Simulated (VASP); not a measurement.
Crystal: GaN.

```
Ga N
1.0
     0.00000    2.27424    2.27424
     2.27424    0.00000    2.27424
     2.27424    2.27424    0.00000
Ga N
1 1
Direct
  0.00000 0.00000 0.00000
  0.75000 0.75000 0.75000
```

```yaml
Program: VASP 6.6.1
Task: relaxation of cell and atoms
Functional: PBE
Dispersion: D3(BJ)
Potentials_or_basis: VASP PAW PBE potentials, release 64 (Ga_d, N)
Cutoff: 600 eV
k_mesh: 10 × 10 × 10
Occupations: gaussian, width 0.02 eV
Spin: no spin polarisation
```

At the start: pressure -3.6 GPa; volume 11.76 Å³/atom.

Q: Where does the relaxation end?

A: Over 7 steps the energy falls by 2.7 meV/atom and the volume is 11.52 Å³/atom (-2.1 %); space group F-43m (No. 216, to 0.1 Å) before and after.

Step by step:
| step | energy change (eV) | largest force (eV/Å) | pressure (GPa) | volume (Å³) |
| --- | --- | --- | --- | --- |
| 1 | 0.0000 | 0.0000 | -3.55 | 23.53 |
| 2 | -0.0016 | 0.0000 | 3.19 | 22.65 |
| 3 | -0.0055 | 0.0000 | -0.35 | 23.04 |
| 4 | -0.0054 | 0.0000 | 0.37 | 23.00 |
| 5 | -0.0055 | 0.0000 | 0.12 | 23.02 |
| 6 | -0.0055 | 0.0000 | -0.09 | 23.05 |
| 7 | -0.0055 | 0.0000 | 0.01 | 23.04 |

Final structure:
```xyz
2
Lattice="0.0000 2.2585 2.2585 2.2585 0.0000 2.2585 2.2585 2.2585 0.0000" Properties=species:S:1:pos:R:3 pbc="T T T"
Ga    0.0000    0.0000    0.0000
N     3.3878    3.3878    3.3878
```

The PBE+D3(BJ) cell relaxation behind this (2 atoms in its input) needed 68 s of wall time on one MPI rank of Intel Xeon (Emerald Rapids). The command was `mpirun -np 1 vasp_std > vasp.out`. The host was shared with other jobs, which can slow a run.
